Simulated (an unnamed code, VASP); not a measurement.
# CO2: VASP beside the unnamed code

```
O C
1.0
    -1.97473    1.97473    3.01406
     1.97473   -1.97473    3.01406
     1.97473    1.97473   -3.01406
O C
4 2
Direct
  0.87500 0.95980 0.58480
  0.37500 0.29020 0.41520
  0.04020 0.62500 0.91520
  0.70980 0.12500 0.08480
  0.00000 0.00000 0.00000
  0.75000 0.25000 0.50000
```

Alike in both runs: task relaxation of cell and atoms; functional RPBE; k mesh 9 × 9 × 9; occupations fermi-dirac, width 0.05 eV; no spin polarisation.

|  | VASP | unnamed code |
| --- | --- | --- |
| version | VASP 6.6.1 | unnamed code |
| potentials or method | VASP PAW PBE potentials, release 64 (O, C) | unnamed-code PAW |
| plane-wave cutoff (eV) | 600 | 420 |
| valence electrons in the cell | 32 | 32 |

VASP gave:

```
relaxed volume (Å³/atom)                                                      : 8.09
relaxed length of the cell vector where the two differ most in proportion (Å) : 4.140
```

**Question.** Estimate the unnamed code's values.

**Answer.** Relaxed volume (Å³/atom): 8.08; relaxed length of the cell vector where the two differ most in proportion (Å): 4.138.

VASP's potentials were made for PBE, not for RPBE.

Noted on the unnamed code's run: odd divisions of the mesh miss points on the zone boundary, where band edges often lie, so the gap on the mesh can be too wide; the plane-wave basis is chosen anew once the cell has moved, so the energies of steps on either side of that aren't comparable.

Run times:

|  | VASP | unnamed code |
| --- | --- | --- |
| wall time | not given | 16 s |
| run on | 1 core | 2 threads |
| processor | AMD EPYC 9R45 (Zen 5) | Intel Xeon Platinum 8375C (Ice Lake) |
| launch command | `mpirun -np 1 vasp_std > vasp.out` | `dft run input.yaml --threads 2 --pin off --max-ram 5632MiB --backend cpu --events-out ev --progress --plain --runs-dir out` |

Each time is that of a single run on a host shared with other jobs, which can slow it. The unnamed code's time covers its whole relaxation, of 7 steps. The unnamed code was a development build. These times show the scale of the cost.
